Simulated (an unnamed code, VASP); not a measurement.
**HfO2: VASP beside the unnamed code**

```
Hf O
1.0
     3.55802    0.00000    0.00000
     0.00000    3.55802    0.00000
     0.00000    0.00000    5.17186
Hf O
2 4
Direct
  0.50000 0.50000 0.50000
  0.00000 0.00000 0.00000
  0.00000 0.50000 0.69721
  0.50000 0.00000 0.80279
  0.50000 0.00000 0.30279
  0.99899 0.49891 0.18759
```

Alike in both runs: task single point; functional PBE; k mesh 8 × 8 × 6; occupations gaussian, width 0.05 eV; no spin polarisation.

```csv
,VASP,unnamed code
version,VASP 6.6.1,unnamed code
potentials or method,"VASP PAW PBE potentials, release 64 (Hf_pv, O)","scalar-relativistic, plane waves, PAW"
plane-wave cutoff (eV),520,420
valence electrons in the cell,44,76
```

|  | VASP | unnamed code | unnamed code less VASP |
| --- | --- | --- | --- |
| gap on the k mesh at the Fermi level (eV) | 4.75 | 4.78 | +0.027 |
| pressure (GPa) | 7.3 | 10.8 | +3.46 |
| traceless stress, the component that is largest in VASP (GPa) | 1.18 | 1.28 | +0.102 |
| rms of the force components (eV/Å) | 0.231 | 0.240 | +0.0082 |

Atom by atom the forces differ by 0.020 eV/Å (rms over components). VASP's potentials hold 44 valence electrons a cell and the unnamed code's 76, so a difference there can come from the potentials and not from the codes.

Spin-orbit coupling is off throughout.

Cost of the runs:

- unnamed code: 38 s of wall time on 2 threads of an Arm Neoverse V2, started by `dft run input.yaml --threads 2 --pin off --max-ram 4096MiB --backend cpu --events-out ev --progress --plain --runs-dir out`.

Each run was timed once on a shared host, so it is rough. A run may also have computed things that aren't shown. The unnamed code was a development build. These times show the scale of the cost.
